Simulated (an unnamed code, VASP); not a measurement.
One calculation of Hg2TeSe, two programs

```
Te Hg Se
1.0
     4.52117    0.00000    0.00000
    -2.26058    3.91544    0.00000
     0.00000    0.00000   26.89924
Te Hg Se
2 4 2
Direct
  0.33333 0.66667 0.27882
  0.00000 0.00000 0.55282
  0.66667 0.33333 0.31724
  0.00000 0.00000 0.44718
  0.33333 0.66667 0.59124
  0.66667 0.33333 0.72118
  0.66667 0.33333 0.41668
  0.33333 0.66667 0.69069
```

Alike in both runs: functional PBE; k mesh 7 × 7 × 1; occupations fermi-dirac, width 0.05 eV; no spin polarisation.

```csv
,VASP,unnamed code
version,VASP 6.6.1,unnamed code
potentials or method,"VASP PAW PBE potentials, release 64 (Te, Hg, Se)",unnamed-code PAW
plane-wave cutoff (eV),400,420
valence electrons in the cell,72,144
task,single point,electrostatic potential
```

The unnamed code gave:

```
gap on the k mesh at the Fermi level (eV) : none
rms of the force components (eV/Å)        : 0.274
```

**Question.** Which values does VASP return?

**Answer.** gap on the k mesh at the Fermi level (eV): none; rms of the force components (eV/Å): 0.275.

A gap of «none» marks a metal or a gap that the smearing closes. With one functional, cell and mesh, what is left measures potentials, basis and numerics. VASP's potentials hold 72 valence electrons a cell and the unnamed code's 144, so a difference there can come from the potentials and not from the codes.

Neither program's run includes spin-orbit coupling.

Cost of the runs:

- unnamed code: 13 s of wall time on 4 threads of an Arm Neoverse V2, started by `dft run input.yaml --threads 4 --pin off --max-ram 11264MiB --backend cpu --events-out ev --progress --plain --runs-dir out`.

Each run was timed once on a shared host, so it is rough. A run may also have computed things that aren't shown. The unnamed code was a development build.
